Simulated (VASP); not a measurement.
Write the native input for VASP 6.6.1 that does the following.

| Quantity | Value |
| --- | --- |
| Task | single point |
| Functional | LDA |
| Potentials or basis | VASP PAW LDA potentials, release 64 (Ba_sv, Zr_sv, O) |
| Cutoff | 600 eV |
| k mesh | 6 × 6 × 6 |
| Occupations | gaussian, width 0.05 eV |
| Spin | no spin polarisation |
| Dipole correction | no |
| Further INCAR settings | ALGO = Normal; EDIFF = 1e-06; NBANDS = 28 |

The structure of BaZrO3 lies in POSCAR:

```
BaZrO3
1.0
    4.1815000000      0.0000000000      0.0000000000
    0.0000000000      4.1815000000      0.0000000000
    0.0000000000      0.0000000000      4.1815000000
Ba Zr O
1 1 3
Direct
    0.5000000000      0.5000000000      0.5000000000
    0.0000000000      0.0000000000      0.0000000000
    0.5000000000      0.0000000000      0.0000000000
    0.0000000000      0.5000000000      0.0000000000
    0.0000000000      0.0000000000      0.5000000000
```

One way to write it, as run:

INCAR

```
PREC = Accurate
ENCUT = 600
EDIFF = 1E-6
ISMEAR = 0
SIGMA = 0.05
LREAL = F
LASPH = T
NELM = 120
ALGO = Normal
ISIF = 2
LWAVE = F
LCHARG = F
GGA = CA
NBANDS = 28
GGA_COMPAT = F
```

KPOINTS

```
regular mesh
0
Gamma
  6 6 6
```

Potentials or basis: VASP PAW LDA potentials, release 64 (Ba_sv, Zr_sv, O).

The run is started by

```console
$ cat potpaw_LDA.64/Ba_sv/POTCAR potpaw_LDA.64/Zr_sv/POTCAR potpaw_LDA.64/O/POTCAR > POTCAR
$ mpirun -np 1 vasp_std > vasp.out
```

It gave:

```
Pressure               : -2.9 GPa
Band gap on the k mesh : 3.08 eV (least direct gap 3.30 eV)
```

Caveat: spin-orbit coupling is left out, which moves the levels of the heavy elements.

Wall time 39 s on 1 thread of Intel Xeon 8481C (shared host), peak memory 0.21 GiB.
